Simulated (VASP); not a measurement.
# Sn (Fd-3m) in VASP: notebook, part 2 of 2

VASP 6.6.1. Earlier steps stand in the parts before.

### 3 Single point, r2SCAN

Contents of POSCAR:

```
Sn
1.0
    0.0000000000      3.2844597792      3.2844597792
    3.2844597792      0.0000000000      3.2844597792
    3.2844597792      3.2844597792      0.0000000000
Sn
2
Direct
    0.0000000000      0.0000000000      0.0000000000
    0.2500000000      0.2500000000      0.2500000000
```

Contents of INCAR.step1:

```
ALGO     = Normal         # electronic algorithm
EDIFF    = 1E-5           # SCF threshold, eV
ENCUT    = 550            # plane-wave cutoff, eV
GGA      = PE             # functional
GGA_COMPAT= F            
ISMEAR   = -1             # smearing method
LASPH    = T              # aspherical terms in the spheres
LCHARG   = F              # write CHGCAR
LREAL    = F              # projectors in reciprocal space
LWAVE    = T              # write WAVECAR
NBANDS   = 21             # bands
NELM     = 120            # most SCF steps
PREC     = Accurate       # precision mode
SIGMA    = 0.05           # smearing width, eV
```

Contents of INCAR.step2:

```
ALGO     = Normal         # electronic algorithm
EDIFF    = 1E-6           # SCF threshold, eV
ENCUT    = 550            # plane-wave cutoff, eV
GGA_COMPAT= F            
ISIF     = 2              # what is computed and relaxed
ISMEAR   = -1             # smearing method
ISTART   = 1            
LASPH    = T              # aspherical terms in the spheres
LCHARG   = F              # write CHGCAR
LMIXTAU  = T            
LREAL    = F              # projectors in reciprocal space
LWAVE    = F              # write WAVECAR
METAGGA  = R2SCAN         # meta-GGA
NBANDS   = 21             # bands
NELM     = 120            # most SCF steps
PREC     = Accurate       # precision mode
SIGMA    = 0.05           # smearing width, eV
```

Contents of KPOINTS:

```
k-points
0
Gamma
  4 4 4
```

Potentials or basis: VASP PAW PBE potentials, release 64 (Sn_d).

The run is started by

```bash
cat potpaw_PBE.64/Sn_d/POTCAR > POTCAR
cp INCAR.step1 INCAR
mpirun -np 1 vasp_std > vasp.out
cp INCAR.step2 INCAR
mpirun -np 1 vasp_std > vasp.out
```

OUTCAR:

```text
EDIFF = 1E-6
   ENCUT = 550
   ISIF = 2
   ISMEAR = -1
   ISTART = 1
   LASPH = T
   LREAL = F
   METAGGA = R2SCAN
   NELM = 120
   PREC = Accurate

 ion  position               nearest neighbor table
   1  0.000  0.000  0.000-   2 2.84   2 2.84   2 2.84   2 2.84
   2  0.250  0.250  0.250-   1 2.84   1 2.84   1 2.84   1 2.84

  LATTYP: Found a face centered cubic cell.
 ALAT       =     6.5689195584

  Lattice vectors:

 A1 = (   0.0000000000,   3.2844597792,   3.2844597792)
 A2 = (   3.2844597792,   0.0000000000,   3.2844597792)
 A3 = (   3.2844597792,   3.2844597792,   0.0000000000)

Analysis of symmetry for initial positions (statically):
=====================================================================
 Subroutine PRICEL returns:
 Original cell was already a primitive cell.

 Routine SETGRP: Setting up the symmetry group for a
 face centered cubic supercell.

 Subroutine GETGRP returns: Found 48 space group operations
 (whereof 24 operations were pure point group operations)
 out of a pool of 48 trial point group operations.

[... 141 lines left out ...]
  ---------------------------------------------------
  free energy    TOTEN  =       -49.31091058 eV

  energy without entropy =      -49.30465051  energy(sigma->0) =      -49.30778055

 E-fermi :   5.2102     XC(G=0):  -9.4018

 val. band max:        4.6021492170   @ k =   0.0000   0.0000   0.0000
 cond. band min:       5.2286783106   @ k =   0.0000   0.0000   0.0000
 fundamental gap:      0.6265290936
 Fermi energy:         5.2102082492

 k-point     1 :       0.0000    0.0000    0.0000
  band No.  band energies     occupation
      1     -17.0914      2.00000
      2     -17.0914      2.00000
      3     -17.0914      2.00000
      4     -17.0304      2.00000
      5     -17.0304      2.00000
      6     -16.7358      2.00000
[... 181 lines left out ...]
     20      14.5146      0.00000
     21      15.8227      0.00000

------------------------ aborting loop because EDIFF is reached ----------------------------------------

  FORCE on cell =-STRESS in cart. coord.  units (eV):
  Direction    XX          YY          ZZ          XY          YZ          ZX
  --------------------------------------------------------------------------------------
  -------------------------------------------------------------------------------------
  Total        0.2101896      0.2101896      0.2101896      0.0000000      0.0000000      0.0000000
  in kB        4.7522578      4.7522578      4.7522578      0.0000000      0.0000000      0.0000000
  external PRESSURE =       4.7522578 kB  Pullay stress =       0.0000000 kB

 VOLUME and BASIS-vectors are now :
 -----------------------------------------------------------------------------
  energy-cutoff  :      550.00
  volume of cell :       70.86
      direct lattice vectors                 reciprocal lattice vectors
     0.000000000  3.284459779  3.284459779    -0.152232036  0.152232036  0.152232036
     3.284459779  0.000000000  3.284459779     0.152232036 -0.152232036  0.152232036
     3.284459779  3.284459779  0.000000000     0.152232036  0.152232036 -0.152232036

 POSITION                                       TOTAL-FORCE (eV/Angst)
 -----------------------------------------------------------------------------------
      0.00000      0.00000      0.00000         0.000000      0.000000      0.000000
      1.64223      1.64223      1.64223        -0.000000     -0.000000     -0.000000
 -----------------------------------------------------------------------------------
    total drift:                                0.000000      0.000000      0.000000

  FREE ENERGIE OF THE ION-ELECTRON SYSTEM (eV)
  ---------------------------------------------------
  free  energy   TOTEN  =       -49.3109105841 eV

  energy  without entropy=      -49.3046505084  energy(sigma->0) =      -49.30778055
```

OUTCAR.step1:

```text
EDIFF = 1E-5
   ENCUT = 550
   GGA = PE
   ISMEAR = -1
   LASPH = T
   LREAL = F
[... 393 lines left out ...]
 -----------------------------------------------------------------------------------
      0.00000      0.00000      0.00000        -0.000000     -0.000000     -0.000000
      1.64223      1.64223      1.64223         0.000000      0.000000      0.000000
 -----------------------------------------------------------------------------------
    total drift:                                0.000000      0.000000      0.000000

  FREE ENERGIE OF THE ION-ELECTRON SYSTEM (eV)
  ---------------------------------------------------
  free  energy   TOTEN  =        -7.4977650810 eV

  energy  without entropy=       -7.4926713151  energy(sigma->0) =       -7.49521820
```

It took 64 s on 1 thread of Intel Xeon (Emerald Rapids), shared host; peak memory 0.21 GiB.

Results:

| Property | Result |
| --- | --- |
| Free energy | -49.3109 eV |
| Pressure | 0.5 GPa |
| Band gap on the k mesh | zero (filled and empty bands touch) |

Levels at points of the mesh, in eV from the Fermi level:
| k point | band 11 | band 12 | band 13 | band 14 | band 15 | band 16 | band 17 | band 18 |
| --- | --- | --- | --- | --- | --- | --- | --- | --- |
| (0.00, 0.00, 0.00) | -10.87 | -0.61 | 0.02 | 0.02 | 0.02 | 2.22 | 2.22 | 2.22 |
| (0.50, 0.00, 0.00) | -9.22 | -6.44 | -1.20 | -1.20 | 0.07 | 3.36 | 3.36 | 5.96 |
| (0.50, 0.50, 0.00) | -7.72 | -7.72 | -2.55 | -2.55 | 0.96 | 0.96 | 7.93 | 7.93 |

Caveat: the k points lie up to 0.41 Å⁻¹ apart; the PAW data sets were made with another functional, which shifts forces and pressure a little; spin-orbit coupling is left out, which moves the levels of the heavy elements.

### 4 Single point, r2SCAN+D4

POSCAR is that of step 3.

Contents of INCAR.step1:

```
PREC     = Accurate       # precision mode
ENCUT    = 550            # plane-wave cutoff, eV
ISMEAR   = -1             # smearing method
SIGMA    = 0.02           # smearing width, eV
LREAL    = False          # projectors in reciprocal space
LASPH    = True           # aspherical terms in the spheres
NELM     = 120            # most SCF steps
NBANDS   = 21             # bands
GGA      = PE             # functional
ALGO     = Normal         # electronic algorithm
EDIFF    = 1E-5           # SCF threshold, eV
LWAVE    = True           # write WAVECAR
LCHARG   = False          # write CHGCAR
GGA_COMPAT= False
```

Contents of INCAR.step2:

```
PREC     = Accurate       # precision mode
ENCUT    = 550            # plane-wave cutoff, eV
EDIFF    = 1E-6           # SCF threshold, eV
ISMEAR   = -1             # smearing method
SIGMA    = 0.02           # smearing width, eV
LREAL    = False          # projectors in reciprocal space
LASPH    = True           # aspherical terms in the spheres
NELM     = 120            # most SCF steps
ALGO     = Normal         # electronic algorithm
ISIF     = 2              # what is computed and relaxed
LWAVE    = False          # write WAVECAR
LCHARG   = True           # write CHGCAR
METAGGA  = R2SCAN         # meta-GGA
LMIXTAU  = True         
IVDW     = 13             # dispersion correction
VDW_S6   = 1.0          
VDW_S8   = 0.6018749    
VDW_A1   = 0.51559235   
VDW_A2   = 5.77342911   
LELF     = True           # ELF
LVHAR    = True         
NBANDS   = 21             # bands
ISTART   = 1            
GGA_COMPAT= False
```

Contents of KPOINTS:

```
Automatic mesh
0
Gamma
  4 4 4
```

The run is started by

```bash
cat potpaw_PBE.64/Sn_d/POTCAR > POTCAR
cp INCAR.step1 INCAR
mpirun -np 1 vasp_std > vasp.out
cp INCAR.step2 INCAR
mpirun -np 1 vasp_std > vasp.out
```

Wall time 42 s (1 thread of Intel Xeon 8481C, shared host); peak memory 0.22 GiB.

It converged, with:

| Property | Result |
| --- | --- |
| Free energy | -49.5259 eV |
| Pressure | 0.0 GPa |
| Band gap on the k mesh | zero (filled and empty bands touch) |
| Dispersion energy per atom | -0.109 eV |

Levels at points of the mesh, in eV from the Fermi level:
```csv
k point,band 12,band 13,band 14,band 15,band 16,band 17
"(0.00, 0.00, 0.00)",-0.63,0.00,0.00,0.00,2.20,2.20
"(0.50, 0.00, 0.00)",-6.46,-1.22,-1.22,0.05,3.33,3.33
"(0.50, 0.50, 0.00)",-7.74,-2.57,-2.57,0.94,0.94,7.90
```

Caveat: the k points lie up to 0.41 Å⁻¹ apart; the PAW data sets were made with another functional, which shifts forces and pressure a little; spin-orbit coupling is left out, which moves the levels of the heavy elements.

### 5 Summary

| level | spin | smearing | gap on the mesh (eV) | pressure (GPa) |
| --- | --- | --- | --- | --- |
| r2SCAN | collinear, zero start | fermi-dirac 0.02 eV | none | 0.4 |
| r2SCAN | off | fermi-dirac 0.05 eV | none | 0.5 |
| r2SCAN+D4 | off | fermi-dirac 0.02 eV | none | 0.0 |

Alike in all rows: task single point; potentials or basis VASP PAW PBE potentials, release 64 (Sn_d); cell as given; k mesh 4 × 4 × 4; cutoff (eV) 550.

Caveats: all runs use coarse meshes; the PAW data sets were made with another functional, which shifts forces and pressure a little; spin-orbit coupling is left out, which moves the levels of the heavy elements.

Total energies depend on the potentials used, so only differences within one code and one set of settings carry meaning.

The gap in the log of VASP goes by the Fermi energy; the results here count the filled bands.